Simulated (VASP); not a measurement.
# Ca7S8 (a cell with a defect) in VASP: a series of runs

Runs on Ca7S8 (a cell with a defect). Level: PBEsol. Tasks: single point.

All numbers are computed with VASP 6.6.1; they aren't measurements. Logs are shortened: lines on timing, memory, paths and dates and some standing lists are left out, and cuts for length are marked.

## Step 1: The cell of the first run

The cell holds a defect, 15 atoms: a = 7.968 Å, b = 7.968 Å, c = 7.968 Å, α = 60.00°, β = 60.00°, γ = 60.00°.

## Step 2: Single point, PBEsol

INCAR

```
ALGO = Normal ; EDIFF = 1E-6
ENCUT = 400 ; GGA = PS
GGA_COMPAT = F ; ISIF = 2
ISMEAR = 0 ; LASPH = T
LCHARG = T ; LELF = T
LREAL = F ; LVHAR = T
LWAVE = F ; NBANDS = 72
NELECT = 120.0 ; NELM = 120
PREC = Accurate ; SIGMA = 0.05
```

KPOINTS

```
k-points
0
Gamma
  4 4 4
```

POSCAR

```
Ca7S8
1.0
    0.0000000000      5.6343722939     -5.6343722939
    5.6343722939      5.6343722939      0.0000000000
    5.6343722939      0.0000000000     -5.6343722939
Ca S
7 8
Direct
    0.0000000000      0.1812299484      0.4999999739
    0.5282736647     -0.0129040994      0.4948005482
    0.4717263719      0.5101700509      0.5051994883
   -0.0051995144     -0.0129040106      1.0282735499
    0.0051995144      0.5101700509      0.9717263458
    0.4999999739     -0.0196628824      0.9999999478
    0.4999998852      0.5221216041      1.0000000366
    0.2500246570      0.7513983420      0.2499753170
    0.3015911820      0.2554440717      0.1984087919
    0.7562783887      0.7244865598      0.2562784148
    0.7619442373      0.2550883089      0.2619442634
    0.2380557993      0.7789767468      0.7380557732
    0.2437215591      0.2370434416      0.7437215330
    0.7499752909      0.7513983420      0.7500246309
    0.6984088546      0.2554441604      0.8015910672
```

Potentials or basis: VASP PAW PBE potentials, release 64 (Ca_sv, S).

On the command line:

```console
$ cat potpaw_PBE.64/Ca_sv/POTCAR potpaw_PBE.64/S/POTCAR > POTCAR
$ mpirun -np 1 vasp_std > vasp.out
```

OUTCAR:

```text
EDIFF = 1E-6
   ENCUT = 400
   GGA = PS
   ISIF = 2
   ISMEAR = 0
   LASPH = T
   LREAL = F
   NELECT = 120.0
   NELM = 120
   PREC = Accurate

 ion  position               nearest neighbor table
   1  0.000  0.181  0.500-  15 2.47   9 2.47
   2  0.528  0.987  0.495-  14 2.69  13 2.82  12 2.83  10 2.83  11 2.83   9 2.96
   3  0.472  0.510  0.505-   8 2.69  10 2.82  11 2.83  13 2.83  12 2.83  15 2.96
   4  0.995  0.987  0.028-   8 2.69  13 2.82  12 2.83  10 2.83  11 2.83  15 2.96
   5  0.005  0.510  0.972-  14 2.69  10 2.82  11 2.83  13 2.83  12 2.83   9 2.96
   6  0.500  0.980  1.000-  14 2.70   8 2.70   9 2.70  15 2.70  13 2.89  10 2.89
   7  0.500  0.522  0.000-   9 2.65  15 2.65   8 2.70  14 2.70  12 2.95  11 2.95
   8  0.250  0.751  0.250-   3 2.69   4 2.69   6 2.70   7 2.70
   9  0.302  0.255  0.198-   1 2.47   7 2.65   6 2.70   5 2.96   2 2.96
  10  0.756  0.724  0.256-   3 2.82   5 2.82   2 2.83   4 2.83   6 2.89
  11  0.762  0.255  0.262-   3 2.83   5 2.83   2 2.83   4 2.83   7 2.95
  12  0.238  0.779  0.738-   4 2.83   2 2.83   3 2.83   5 2.83   7 2.95
  13  0.244  0.237  0.744-   4 2.82   2 2.82   3 2.83   5 2.83   6 2.89
  14  0.750  0.751  0.750-   2 2.69   5 2.69   6 2.70   7 2.70
  15  0.698  0.255  0.802-   1 2.47   7 2.65   6 2.70   3 2.96   4 2.96

  LATTYP: Found a face centered cubic cell.
 ALAT       =    11.2687445878

  Lattice vectors:

 A1 = (   0.0000000000,   5.6343722939,  -5.6343722939)
 A2 = (   5.6343722939,   5.6343722939,   0.0000000000)
 A3 = (   5.6343722939,   0.0000000000,  -5.6343722939)

Analysis of symmetry for initial positions (statically):
=====================================================================
 Subroutine PRICEL returns:
 Original cell was already a primitive cell.

 Routine SETGRP: Setting up the symmetry group for a
 face centered cubic supercell.

 Subroutine GETGRP returns: Found  4 space group operations
 (whereof  1 operations were pure point group operations)
 out of a pool of 48 trial point group operations.

The static configuration has the point symmetry C_1 .
 The point group associated with its full space group is C_2v.

Analysis of symmetry for dynamics (positions and initial velocities):
=====================================================================
 Subroutine PRICEL returns:
 Original cell was already a primitive cell.

 Routine SETGRP: Setting up the symmetry group for a
 face centered cubic supercell.

 Subroutine GETGRP returns: Found  4 space group operations
 (whereof  1 operations were pure point group operations)
 out of a pool of 48 trial point group operations.

The dynamic configuration has the point symmetry C_1 .
 The point group associated with its full space group is C_2v.

 Subroutine INISYM returns: Found  4 space group operations
 (whereof  1 operations are pure point group operations),
 and found     1 'primitive' translations

----------------------------------------------------------------------------------------

                                     Primitive cell

  volume of cell :     357.7393

  direct lattice vectors                    reciprocal lattice vectors
     0.000000000  5.634372294 -5.634372294    -0.088741030  0.088741030 -0.088741030
     5.634372294  5.634372294  0.000000000     0.088741030  0.088741030  0.088741030
     5.634372294  0.000000000 -5.634372294     0.088741030 -0.088741030 -0.088741030

  length of vectors
     7.968205713  7.968205713  7.968205713     0.153703972  0.153703972  0.153703972

  position of ions in fractional coordinates (direct lattice)
     0.000000000  0.181229948  0.499999974
     0.528273665  0.987095901  0.494800548
     0.471726372  0.510170051  0.505199488
     0.994800486  0.987095989  0.028273550
     0.005199514  0.510170051  0.971726346
     0.499999974  0.980337118  0.999999948
     0.499999885  0.522121604  0.000000037
     0.250024657  0.751398342  0.249975317
     0.301591182  0.255444072  0.198408792
     0.756278389  0.724486560  0.256278415
     0.761944237  0.255088309  0.261944263
     0.238055799  0.778976747  0.738055773
     0.243721559  0.237043442  0.743721533
     0.749975291  0.751398342  0.750024631
     0.698408855  0.255444160  0.801591067

[... 30 lines left out ...]
     0.022185257  0.022185257  0.022185257     0.000000000  0.250000000  0.000000000
     0.022185257 -0.022185257 -0.022185257     0.000000000  0.000000000  0.250000000

  Length of vectors
     0.038425993  0.038425993  0.038425993

  Shift w.r.t. Gamma in fractional coordinates (k-lattice)
     0.000000000  0.000000000  0.000000000

 Subroutine IBZKPT returns following result:
 ===========================================

 Found     18 irreducible k-points:

 Following reciprocal coordinates:
            Coordinates               Weight
  0.000000  0.000000  0.000000      1.000000
  0.250000  0.000000  0.000000      4.000000
  0.000000  0.250000  0.000000      4.000000
  0.500000  0.000000  0.000000      2.000000
  0.000000  0.500000  0.000000      2.000000
  0.250000  0.250000  0.000000      4.000000
[... 10 lines left out ...]
 -0.250000  0.500000  0.250000      2.000000
  0.250000 -0.250000  0.500000      4.000000
   k-points           NKPTS =     18   k-points in BZ     NKDIM =     18   number of bands    NBANDS=     72
   number of dos      NEDOS =    301   number of ions     NIONS =     15
   total plane-waves  NPLWV = 157464
   dimension x,y,z NGX =    54 NGY =   54 NGZ =   54
   dimension x,y,z NGXF=   108 NGYF=  108 NGZF=  108
   ions per type =               7   8
   NGX,Y,Z   is equivalent  to a cutoff of  11.27, 11.27, 11.27 a.u.
   NGXF,Y,Z  is equivalent  to a cutoff of  22.53, 22.53, 22.53 a.u.
 SYSTEM =  unknown system
   PREC   = accura    normal or accurate (medium, high low for compatibility)
   ISTART =      0    job   : 0-new  1-cont  2-samecut
   ICHARG =      2    charge: 1-file 2-atom 10-const
   ISPIN  =      1    spin polarized calculation?
   LNONCOLLINEAR =      F non collinear calculations
   LSORBIT =      F    spin-orbit coupling
   LASPH  =      T    aspherical Exc in radial PAW
   ENCUT  =  400.0 eV  29.40 Ry    5.42 a.u.  12.99 12.99 12.99*2*pi/ulx,y,z
   NELM   =    120;   NELMIN=  2; NELMDL= -5     # of ELM steps
   EDIFF  = 0.1E-05   stopping-criterion for ELM
   LREAL  =      F    real-space projection
   EDIFFG = 0.1E-04   stopping-criterion for IOM
   NSW    =      0    number of steps for IOM
   IBRION =     -1    ionic relax: 0-MD 1-quasi-New 2-CG
   NFREE  =      0    steps in history (QN), initial steepest desc. (CG)
   ISIF   =      2    stress and relaxation
   ISYM   =      2    0-nonsym 1-usesym 2-fastsym
   POTIM  = 0.5000    time-step for ionic-motion
   TEBEG  =    0.0;   TEEND  =   0.0 temperature during run
   PSTRESS=    0.0 pullay stress
   NELECT =     120.0000    total number of electrons
   NUPDOWN=      -1.0000    fix difference up-down
   EMIN   =  10.00;   EMAX   =-10.00  energy-range for DOS
   EFERMI =   0.00;   METHOD = LEGACY
   ISMEAR =     0;   SIGMA  =   0.05  broadening in eV -4-tet -1-fermi 0-gaus
   EFERMI_NEDOS =   21; number of points for ismear=-14 and -15
   IALGO  =     38    algorithm
   IMIX   =      4    mixing-type and parameters
     AMIX     =   0.40;   BMIX     =  1.00
     AMIX_MAG =   1.60;   BMIX_MAG =  1.00
  volume/ion in A,a.u.               =      23.85       160.94
  Fermi-wavevector in a.u.,A,eV,Ry     =   1.137487  2.149538 17.604255  1.293876
  Thomas-Fermi vector in A             =   2.274192
   LORBIT       =      0    0 simple, 1 ext, 2 COOP (PROOUT), +10 PAW based schemes
   GGA     = PS    functional components
   LHFCALC =     F    Hartree Fock is set to
   AEXX    =    0.0000 exact exchange contribution
   IVDW    =     0    specifies the selected vdW correction
   LEPSILON=     F    determine dielectric tensor
   LRPA    =     F    only Hartree local field effects (RPA)
 non-spin polarized calculation
 Gauss-broadening in eV      SIGMA  =   0.05
  energy-cutoff  :      400.00
  volume of cell :      357.74
 maximum number of plane-waves:      6588
 NGX is ok and might be reduce to    54

 number of electron     120.0000003 magnetization

 Free energy of the ion-electron system (eV)
  ---------------------------------------------------
  ext. energy  EPLUGINS =         0.00000000
  ---------------------------------------------------
  free energy    TOTEN  =       -71.51458652 eV

  energy without entropy =      -71.51458652  energy(sigma->0) =      -71.51458652

 E-fermi :   2.9936     XC(G=0):  -9.3894

 val. band max:        2.7029341747   @ k =   0.0000   0.0000   0.0000
 cond. band min:       4.8983071987   @ k =   0.0000   0.0000   0.0000
 fundamental gap:      2.1953730240
 Fermi energy:         2.9935841338

 k-point     1 :       0.0000    0.0000    0.0000
  band No.  band energies     occupation
      1     -36.9536      2.00000
      2     -36.8570      2.00000
      3     -36.8528      2.00000
      4     -36.8508      2.00000
      5     -36.8467      2.00000
      6     -36.2834      2.00000
[... 1339 lines left out ...]
     71       7.3869      0.00000
     72       7.4703      0.00000

------------------------ aborting loop because EDIFF is reached ----------------------------------------

  FORCE on cell =-STRESS in cart. coord.  units (eV):
  Direction    XX          YY          ZZ          XY          YZ          ZX
  --------------------------------------------------------------------------------------
  -------------------------------------------------------------------------------------
  Total       20.0798721     20.0798721      9.1991685     -5.2540919      0.0000000     -0.0000000
  in kB       89.9300653     89.9300653     41.1995565    -23.5310678      0.0000000     -0.0000000
  external PRESSURE =      73.6865623 kB  Pullay stress =       0.0000000 kB

 VOLUME and BASIS-vectors are now :
 -----------------------------------------------------------------------------
  energy-cutoff  :      400.00
  volume of cell :      357.74
      direct lattice vectors                 reciprocal lattice vectors
     0.000000000  5.634372294 -5.634372294    -0.088741030  0.088741030 -0.088741030
     5.634372294  5.634372294  0.000000000     0.088741030  0.088741030  0.088741030
     5.634372294  0.000000000 -5.634372294     0.088741030 -0.088741030 -0.088741030

 POSITION                                       TOTAL-FORCE (eV/Angst)
 -----------------------------------------------------------------------------------
      3.83830      1.02112     -2.81719        -0.836549     -0.836549      0.000000
      8.34956      8.53816     -5.76438         0.040905      0.023360      0.047793
      5.72097      5.53237     -5.50436         0.023360      0.040905     -0.047793
      5.72097     11.16674     -5.76438         0.023360      0.040905      0.047793
      8.34956      2.90378     -5.50436         0.040905      0.023360     -0.047793
     11.15796      8.34077     -8.45156         0.084669      0.084669      0.000000
      2.94183      5.75901     -2.81719         0.097744      0.097744      0.000000
      5.64211      5.64239     -2.81719         0.086137      0.048232      0.000000
      2.55718      3.13854     -2.81719         0.177266      0.063438      0.000000
      5.52599      8.34318     -5.70512         0.057207      0.057207      0.097681
      2.91315      5.73034     -5.76897         0.018059      0.018059     -0.015462
      8.54753      5.73034     -5.49978         0.018059      0.018059      0.015462
      5.52599      2.70881     -5.56362         0.057207      0.057207     -0.097681
      8.45958      8.45930     -8.45156         0.048232      0.086137      0.000000
      5.95573      5.37436     -8.45156         0.063438      0.177266      0.000000
 -----------------------------------------------------------------------------------
    total drift:                               -0.001780      0.002458      0.002124

  FREE ENERGIE OF THE ION-ELECTRON SYSTEM (eV)
  ---------------------------------------------------
  free  energy   TOTEN  =       -71.5145865210 eV

  energy  without entropy=      -71.5145865210  energy(sigma->0) =      -71.51458652
```

Wall time 9.2 min (1 thread of Intel Xeon Platinum 8488C (Sapphire Rapids), shared host); peak memory 0.51 GiB.

What came out:

```yaml
Free_energy: -71.5146 eV
Largest_force: 1.183 eV/Å
```

Forces in eV/Å, atoms in the order of the input:
```
Ca  -0.837 -0.837  0.000
Ca   0.041  0.023  0.048
Ca   0.023  0.041 -0.048
Ca   0.023  0.041  0.048
Ca   0.041  0.023 -0.048
Ca   0.085  0.085  0.000
Ca   0.098  0.098  0.000
S    0.086  0.048  0.000
S    0.177  0.063  0.000
S    0.057  0.057  0.098
S    0.018  0.018 -0.015
S    0.018  0.018  0.015
S    0.057  0.057 -0.098
S    0.048  0.086  0.000
S    0.063  0.177  0.000
```

Caveat: the cell carries a net charge on a neutralising background, which shifts energy and pressure; the cell is charged against a uniform background, so pressure and absolute levels hang on convention; the PAW data sets were made with another functional, which shifts forces and pressure a little.

(Continued in part 2 of 2.)
